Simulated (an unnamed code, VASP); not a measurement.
**SrAl2H2 in VASP and in the unnamed code**

File POSCAR:

```
SrAl2H2
1.0
    4.5252979390      0.0000000000      0.0000000000
   -2.2626489695      3.9190229748      0.0000000000
    0.0000000000      0.0000000000      4.7214000000
Sr Al H
1 2 2
Direct
    0.0000000000      0.0000000000      0.0000000000
    0.3333333333      0.6666666667      0.4589000000
    0.6666666667      0.3333333333      0.5411000000
    0.3333333333      0.6666666667      0.0976000000
    0.6666666667      0.3333333333      0.9024000000
```

The input INCAR.step1:

```
SYSTEM = SrAl2H2
PREC     = Accurate       ! precision mode
ENCUT    = 550            ! plane-wave cutoff, eV
ISMEAR   = 0              ! smearing method
SIGMA    = 0.1            ! smearing width, eV
LREAL    = .False.        ! projectors in reciprocal space
LASPH    = .True.         ! aspherical terms in the spheres
NELM     = 120            ! most SCF steps
NBANDS   = 17             ! bands
GGA      = PE             ! functional
ALGO     = Normal         ! electronic algorithm
EDIFF    = 1E-5           ! SCF threshold, eV
LWAVE    = .True.         ! write WAVECAR
LCHARG   = .False.        ! write CHGCAR
GGA_COMPAT= .False.
```

File INCAR.step2:

```
SYSTEM = SrAl2H2
PREC     = Accurate       ! precision mode
ENCUT    = 550            ! plane-wave cutoff, eV
EDIFF    = 1E-6           ! SCF threshold, eV
ISMEAR   = 0              ! smearing method
SIGMA    = 0.1            ! smearing width, eV
LREAL    = .False.        ! projectors in reciprocal space
LASPH    = .True.         ! aspherical terms in the spheres
NELM     = 120            ! most SCF steps
ALGO     = Normal         ! electronic algorithm
ISIF     = 2              ! what is computed and relaxed
LWAVE    = .False.        ! write WAVECAR
LCHARG   = .False.        ! write CHGCAR
METAGGA  = R2SCAN         ! meta-GGA
LMIXTAU  = .True.       
NBANDS   = 17             ! bands
ISTART   = 1            
GGA_COMPAT= .False.
```

File KPOINTS:

```
Automatic mesh
0
Gamma
  6 6 4
  0 0 0
```

Input for the unnamed code:

```yaml
crystal:
  lattice:
    - [4.525297939, 0.0, 0.0]
    - [-2.2626489695, 3.9190229748, 0.0]
    - [0.0, 0.0, 4.7214]
  atoms:
    - { symbol: Sr, position: [0.0, 0.0, 0.0] }
    - { symbol: Al, position: [0.3333333333, 0.6666666667, 0.4589] }
    - { symbol: Al, position: [0.6666666667, 0.3333333333, 0.5411] }
    - { symbol: H, position: [0.3333333333, 0.6666666667, 0.0976] }
    - { symbol: H, position: [0.6666666667, 0.3333333333, 0.9024] }
basis:
  ecutwfc: 500
kpoints:
  mp_grid: { grid: [6, 6, 4] }
hamiltonian:
  xc: r2scan
scf:
  occupations: { method: gaussian, width: 0.1 }
output:
  forces: true
  stress: true
  eigenvalues: true
```

Alike in both runs: task single point; functional r2SCAN; k mesh 6 × 6 × 4; occupations gaussian, width 0.1 eV; no spin polarisation.

```csv
,VASP,unnamed code
version,VASP 6.6.1,unnamed code
potentials or method,"VASP PAW PBE potentials, release 64 (Sr_sv, Al, H)","scalar-relativistic, plane waves, PAW"
plane-wave cutoff (eV),550,500
valence electrons in the cell,18,18
```

```tsv
	VASP	unnamed code	unnamed code less VASP
gap on the k mesh at the Fermi level (eV)	none	none	-
pressure (GPa)	0.0	0.0	+0.05
traceless stress, the component that is largest in VASP (GPa)	0.08	0.06	-0.022
rms of the force components (eV/Å)	0.033	0.029	-0.0043
```

VASP's potentials were made for PBE, not for r2SCAN. Atom by atom the forces differ by 0.005 eV/Å (rms over components). A gap of «none» marks a metal or a gap that the smearing closes.

Time and hardware:

- unnamed code: 8.9 s of wall time on 1 thread of an Intel Xeon Platinum 8259CL (Skylake/Cascade Lake), started by `dft run input.yaml --threads 1 --pin off --max-ram 2560MiB --backend cpu --events-out ev --progress --plain --runs-dir out`.

Each time is that of a single run on a host shared with other jobs, which can slow it. A run may also have computed things that aren't shown. The unnamed code was a development build. These times show the scale of the cost.
